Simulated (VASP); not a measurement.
# H24C7SO7 in VASP: notebook, part 2 of 2

VASP 6.6.1.

### Step 3. Single point, PBE+D3(BJ)

INCAR

```
ALGO = Normal
EDIFF = 1E-6
ENCUT = 1000
GGA = PE
GGA_COMPAT = F
ISIF = 2
ISMEAR = -1
IVDW = 12
LASPH = T
LCHARG = F
LREAL = Auto
LWAVE = F
NBANDS = 75
NELM = 120
PREC = Accurate
SIGMA = 0.05
```

KPOINTS

```
k-points
0
Gamma
  1 1 1
```

POSCAR

```
H24C7SO7
1.0
    8.5748860000      0.0000000000      0.0000000000
    0.0000000000      8.5748860000      0.0000000000
    0.0000000000      0.0000000000      8.5748860000
O C S H
7 7 1 24
Direct
    0.2619160185      1.0906500681      0.2793156667
    0.9283971822      0.6203464396      0.9603976076
    0.8353463824      0.4415452287      0.5431325851
    0.3183482556      0.6187953986      0.9516161498
    0.4694173194      0.4524025159      0.1841890376
    0.7609197370      0.6099206450      0.2239213443
    0.0912548575      0.3623488406      1.0682241140
    0.3164823416      1.0005380830      0.3670719354
    0.9540185141      0.7401964294      0.8426234471
    1.0033136301      0.4188976973      0.5265376123
    0.3623488406      0.7771998368      0.9688991784
    0.4427114250      0.4343847837      0.3474331904
    0.7724067702      0.7683134213      0.2730531928
    0.0290382869      0.2321780138      0.9737155689
    0.4084369168      0.8787638693      0.4743270056
    0.8450491353      0.7529546165      0.7812465379
    1.0298445950      0.5737918848      0.9739604701
    0.9822288016      0.8584720543      0.8979128119
    1.0585796709      0.7080677224      0.7702493071
    1.0605388806      0.4729392321      0.6267255331
    0.7785176386      0.4359708106      0.4457901831
    1.0530169147      0.2990593694      0.5054294599
    1.0408884736      0.4904554999      0.4275741975
    0.4108042952      0.8160691582      0.8592650678
    0.3332755677      0.5737918848      1.0558391097
    0.2549071789      0.8492007940      0.9939140882
    0.4501167712      0.8016782964      1.0564921796
    0.3209255493      0.4473295622      0.3660806686
    0.5787948668      0.4846711665      0.1605619013
    0.4725893732      0.3150362582      0.3879934964
    0.5123916516      0.5221643763      0.4246237209
    0.6832510660      0.7963254555      0.3628619669
    0.8152994687      0.6110168695      0.1208762426
    0.8889564246      0.8030077601      0.3255320246
    0.7553803048      0.8586119979      0.1817400255
   -0.0851439891      0.2743826565      0.9397909197
    0.1555705813      0.3099866284      1.1462193200
    0.1083046468      0.2196064181      0.8713585230
    0.0071721070      0.1281299833      1.0473608629
```

Potentials or basis: VASP PAW PBE potentials, release 64 (O_h, C_h, S, H_h).

Run with:

```sh
cat potpaw_PBE.64/O_h/POTCAR potpaw_PBE.64/C_h/POTCAR potpaw_PBE.64/S/POTCAR potpaw_PBE.64/H_h/POTCAR > POTCAR
mpirun -np 1 vasp_gam > vasp.out
```

OUTCAR:

```text
EDIFF = 1E-6
   ENCUT = 1000
   GGA = PE
   ISIF = 2
   ISMEAR = -1
   IVDW = 12
   LASPH = T
   LREAL = Auto
   NELM = 120
   PREC = Accurate
 IVDW          = 12

 ion  position               nearest neighbor table
   1  0.262  0.091  0.279-   8 1.18
   2  0.928  0.620  0.960-  17 0.96   9 1.46
   3  0.835  0.442  0.543-  21 0.97  10 1.46
   4  0.318  0.619  0.952-  25 0.98  11 1.42
   5  0.469  0.452  0.184-  29 1.00  12 1.43
   6  0.761  0.610  0.224-  33 1.00  13 1.43
   7  0.091  0.362  0.068-  37 0.98  14 1.48
   8  0.316  0.001  0.367-   1 1.18  15 1.60
   9  0.954  0.740  0.843-  16 1.08  19 1.12  18 1.15   2 1.46
  10  0.003  0.419  0.527-  20 1.09  23 1.10  22 1.13   3 1.46
  11  0.362  0.777  0.969-  24 1.08  27 1.08  26 1.13   4 1.42
  12  0.443  0.434  0.347-  28 1.06  30 1.11  31 1.17   5 1.43
  13  0.772  0.768  0.273-  35 1.11  32 1.11  34 1.14   6 1.43
  14  0.029  0.232  0.974-  36 1.08  39 1.11  38 1.12   7 1.48
  15  0.408  0.879  0.474-   8 1.60
  16  0.845  0.753  0.781-   9 1.08
  17  0.030  0.574  0.974-   2 0.96
[... 20 lines left out ...]
  38  0.108  0.220  0.871-  14 1.12
  39  0.007  0.128  0.047-  14 1.11

  LATTYP: Found a simple cubic cell.
 ALAT       =     8.5748860000

  Lattice vectors:

 A1 = (   8.5748860000,   0.0000000000,   0.0000000000)
 A2 = (   0.0000000000,   8.5748860000,   0.0000000000)
 A3 = (   0.0000000000,   0.0000000000,   8.5748860000)

Analysis of symmetry for initial positions (statically):
=====================================================================
 Subroutine PRICEL returns:
 Original cell was already a primitive cell.

 Routine SETGRP: Setting up the symmetry group for a
 simple cubic supercell.

 Subroutine GETGRP returns: Found  1 space group operations
 (whereof  1 operations were pure point group operations)
 out of a pool of 48 trial point group operations.

The static configuration has the point symmetry C_1 .

[... 185 lines left out ...]
  Thomas-Fermi vector in A             =   2.007292
   LORBIT       =      0    0 simple, 1 ext, 2 COOP (PROOUT), +10 PAW based schemes
   GGA     = PE    functional components
   LHFCALC =     F    Hartree Fock is set to
   AEXX    =    0.0000 exact exchange contribution
   IVDW    =    12    specifies the selected vdW correction
   LEPSILON=     F    determine dielectric tensor
   LRPA    =     F    only Hartree local field effects (RPA)
 non-spin polarized calculation
  energy-cutoff  :     1000.00
  volume of cell :      630.50
 maximum number of plane-waves:     22573
 NGX is ok and might be reduce to    90
   NGX = 45   NGY = 45   NGZ = 45

 number of electron     100.0000004 magnetization

 Free energy of the ion-electron system (eV)
  ---------------------------------------------------
  ext. energy  EPLUGINS =         0.00000000
  ---------------------------------------------------
  free energy    TOTEN  =      -202.15547789 eV

  energy without entropy =     -202.15547789  energy(sigma->0) =     -202.15547789

 E-fermi :  -2.0060     XC(G=0):  -5.3907

 val. band max:       -3.2811384565   @ k =   0.0000   0.0000   0.0000
 cond. band min:       0.0230348088   @ k =   0.0000   0.0000   0.0000
 fundamental gap:      3.3041732653
 Fermi energy:        -2.0059824570

 k-point     1 :       0.0000    0.0000    0.0000
  band No.  band energies     occupation
      1     -26.2318      2.00000
      2     -23.0378      2.00000
      3     -22.7555      2.00000
      4     -22.6264      2.00000
      5     -22.4937      2.00000
      6     -22.3765      2.00000
[... 54 lines left out ...]
     61       3.4405      0.00000
     62       3.6798      0.00000
 [bands above 62 left out]

------------------------ aborting loop because EDIFF is reached ----------------------------------------

 Edisp (eV)   -1.16756

 E8    (eV) :    -0.2668

  FORCE on cell =-STRESS in cart. coord.  units (eV):
  Direction    XX          YY          ZZ          XY          YZ          ZX
  --------------------------------------------------------------------------------------
  -------------------------------------------------------------------------------------
  Total      -5.89659    -6.83368    -2.06349    -0.46125    -0.25975     0.25403
  in kB     -14.98396   -17.36523    -5.24359    -1.17209    -0.66006     0.64552
  external pressure =      -12.53 kB  Pullay stress =        0.00 kB

 VOLUME and BASIS-vectors are now :
 -----------------------------------------------------------------------------
  energy-cutoff  :     1000.00
  volume of cell :      630.50
      direct lattice vectors                 reciprocal lattice vectors
     8.574886000  0.000000000  0.000000000     0.116619626  0.000000000  0.000000000
     0.000000000  8.574886000  0.000000000     0.000000000  0.116619626  0.000000000
     0.000000000  0.000000000  8.574886000     0.000000000  0.000000000  0.116619626

 POSITION                                       TOTAL-FORCE (eV/Angst)
 -----------------------------------------------------------------------------------
      2.24590      0.77731      2.39510        -0.055538     -0.456974      0.599525
      7.96090      5.31940      8.23530         0.027121      0.903299     -0.858481
      7.16300      3.78620      4.65730         0.880837     -0.687376      0.965924
      2.72980      5.30610      8.16000         0.093432      0.097096      0.511181
      4.02520      3.87930      1.57940         0.334277      0.164240     -0.164879
      6.52480      5.23000      1.92010         0.149230      0.684763     -0.380644
[... 31 lines left out ...]
      0.92870      1.88310      7.47180        -0.496374     -0.519903      0.421019
      0.06150      1.09870      0.40611         0.518093      0.058794     -0.402397
 -----------------------------------------------------------------------------------
    total drift:                                0.001372      0.003166      0.003654

  FREE ENERGIE OF THE ION-ELECTRON SYSTEM (eV)
  ---------------------------------------------------
  free  energy   TOTEN  =      -203.3230391396 eV

  energy  without entropy=     -203.3230391396  energy(sigma->0) =     -203.32303914
```

OSZICAR:

```text
N       E                     dE             d eps       ncg     rms          rms(c)
DAV:   1     0.115397581075E+04    0.11540E+04   -0.64635E+04   150   0.192E+03
DAV:   2     0.769469126528E+02   -0.10770E+04   -0.10100E+04   201   0.301E+02
DAV:   3    -0.204061128065E+03   -0.28101E+03   -0.27788E+03   204   0.157E+02
[... 11 lines left out ...]
DAV:  15    -0.202155499071E+03    0.80999E-04   -0.38893E-04   204   0.844E-02    0.422E-02
DAV:  16    -0.202155487970E+03    0.11101E-04   -0.13223E-04   196   0.417E-02    0.228E-02
DAV:  17    -0.202155479755E+03    0.82150E-05   -0.24286E-05   180   0.221E-02    0.879E-03
DAV:  18    -0.202155478376E+03    0.13795E-05   -0.49504E-06   172   0.112E-02    0.550E-03
DAV:  19    -0.202155477894E+03    0.48221E-06   -0.43929E-06   188   0.101E-02
   1 F= -.20332304E+03 E0= -.20332304E+03  d E =-.225336E-10
```

Wall time 4.4 min (1 thread of Intel Xeon Platinum 8488C (Sapphire Rapids), shared host); peak memory 1.2 GiB.

What came out:

| Item | Value |
| --- | --- |
| Free energy | -203.3230 eV |
| Pressure | -1.3 GPa |
| Largest force | 2.300 eV/Å |
| Band gap on the k mesh | 3.30 eV |
| Dispersion energy per atom | -0.030 eV |

Forces in eV/Å, atoms in the order of the input:
```
O   -0.056 -0.457  0.600
O    0.027  0.903 -0.858
O    0.881 -0.687  0.966
O    0.093  0.097  0.511
O    0.334  0.164 -0.165
O    0.149  0.685 -0.381
O   -0.050 -1.304  0.223
C    1.099 -0.719  0.274
C    0.932  0.564  1.127
C   -0.558  0.636 -0.966
C   -1.381  0.530 -0.343
C    2.196  0.373  0.571
C    0.340  1.098  0.895
C    0.333  1.253  0.534
S   -1.219  1.187 -0.810
H   -0.241 -0.046 -0.689
H    0.494 -0.609  0.536
H   -0.215 -0.996 -0.294
H   -0.949  0.164  0.151
H   -0.181 -0.259  0.387
H    0.578  0.016 -0.467
H   -0.865  0.353  0.341
H    0.190  0.009 -0.337
H    0.129  0.287 -0.598
H    0.150 -0.552 -0.299
H    0.707 -0.101 -0.045
H    0.320 -0.232  0.584
H   -1.167  0.397  0.286
H   -0.740 -0.008  0.737
H    0.167  0.227 -0.089
H   -0.945 -0.968 -1.018
H    0.285 -0.423 -0.257
H    0.170 -0.315  0.149
H   -0.573 -0.709 -0.233
H   -0.179 -0.542 -0.281
H   -0.351  0.008 -0.581
H    0.073  0.438 -0.179
H   -0.496 -0.520  0.421
H    0.518  0.059 -0.402
```

Stress tensor (GPa, compression positive):
```
-1.50 -0.12  0.06
-0.12 -1.74 -0.07
 0.06 -0.07 -0.52
```

Levels at points of the mesh, in eV from the valence-band top:
```csv
k point,band 47,band 48,band 49,band 50,band 51,band 52,band 53,band 54
"(0.00, 0.00, 0.00)",-0.51,-0.36,-0.23,0.00,3.30,3.42,4.29,5.35
```

Caveat: the k points lie up to 0.73 Å⁻¹ apart.
